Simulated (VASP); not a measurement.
Wanted: the native input for a VASP 6.6.1 run.

```yaml
Task: single point
Functional: PBE
Potentials_or_basis: VASP PAW PBE potentials, release 64 (Zr_sv, B)
Cutoff: 500 eV
k_mesh: 24 × 24 × 20
Occupations: gaussian, width 0.1 eV
Spin: no spin polarisation
Dipole_correction: no
Further_INCAR_settings: ALGO = Normal; EDIFF = 1e-06; NBANDS = 16
```

The structure of ZrB2 lies in POSCAR:

```
ZrB2
1.0
    3.1700000000      0.0000000000      0.0000000000
   -1.5850000000      2.7453005300      0.0000000000
    0.0000000000      0.0000000000      3.5330000000
Zr B
1 2
Direct
    0.0000000000      0.0000000000      0.0000000000
    0.3333333333      0.6666666667      0.5000000000
    0.6666666667      0.3333333333      0.5000000000
```

The input as run:

INCAR

```
SYSTEM = ZrB2
PREC = Accurate
ENCUT = 500
EDIFF = 1E-6
ISMEAR = 0
SIGMA = 0.1
LREAL = .FALSE.
LASPH = .TRUE.
NELM = 120
ALGO = Normal
ISIF = 2
LWAVE = .FALSE.
LCHARG = .TRUE.
GGA = PE
LELF = .TRUE.
LVHAR = .TRUE.
NBANDS = 16
GGA_COMPAT = .FALSE.
```

KPOINTS

```
Automatic mesh
0
G
  24 24 20
  0 0 0
```

Potentials or basis: VASP PAW PBE potentials, release 64 (Zr_sv, B).

The run is started by

```console
$ cat potpaw_PBE.64/Zr_sv/POTCAR potpaw_PBE.64/B/POTCAR > POTCAR
$ mpirun -np 1 vasp_std > vasp.out
```

Results of the run:

```
Pressure               : 0.9 GPa
Band gap on the k mesh : zero (bands 9 and 10 overlap by 1.22 eV)
```

Run time: 2.9 min on 1 thread of Intel(R) Xeon(R) Processor (Emerald Rapids) (shared host), peak memory 0.39 GiB.
